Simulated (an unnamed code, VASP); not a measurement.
# One calculation of HgH2, two programs

```xyz
6
Lattice="-1.8557 1.8557 5.8526 1.8557 -1.8557 5.8526 1.8557 1.8557 -5.8526" Properties=species:S:1:pos:R:3 pbc="T T T"
Hg    0.0000    1.8557    2.9263
Hg    0.0000    0.0000    0.0000
H     0.0000    1.8557    0.0643
H     0.0000    0.0000    8.8433
H     0.0000    0.0000    2.8620
H     0.0000    1.8557    5.7883
```

Alike in both runs: task single point; functional r2SCAN; dispersion rVV10; k mesh 10 × 10 × 10; occupations fermi-dirac, width 0.03 eV; no spin polarisation.

|  | VASP | unnamed code |
| --- | --- | --- |
| version | VASP 6.6.1 | unnamed code |
| potentials or method | VASP PAW PBE potentials, release 64 (Hg, H) | plane waves, PAW |
| plane-wave cutoff (eV) | 520 | 500 |
| valence electrons in the cell | 28 | 44 |

```csv
,VASP,unnamed code,unnamed code less VASP
pressure (GPa),0.4,-0.1,-0.46
"traceless stress, the component that is largest in VASP (GPa)",-1.22,-0.93,+0.293
rms of the force components (eV/Å),0.022,0.020,-0.0018
```

VASP's potentials were made for PBE, not for r2SCAN. Atom by atom the forces differ by 0.002 eV/Å (rms over components). VASP's potentials hold 28 valence electrons a cell and the unnamed code's 44, so a difference there can come from the potentials and not from the codes.

Neither program's run includes spin-orbit coupling.

Cost of the runs:

|  | VASP | unnamed code |
| --- | --- | --- |
| wall time | not given | 24 s |
| run on | 1 core | 2 threads |
| processor | virtual AMD Turin | Intel Xeon Platinum 8259CL (Skylake/Cascade Lake) |
| launch command | `mpirun -np 1 vasp_std > vasp.out` | `dft run input.yaml --threads 2 --pin off --max-ram 2211MiB --backend cpu --events-out ev --progress --plain --runs-dir out` |

Each time is that of a single run on a host shared with other jobs, which can slow it. A time includes anything else that the run computed. The unnamed code was a development build.
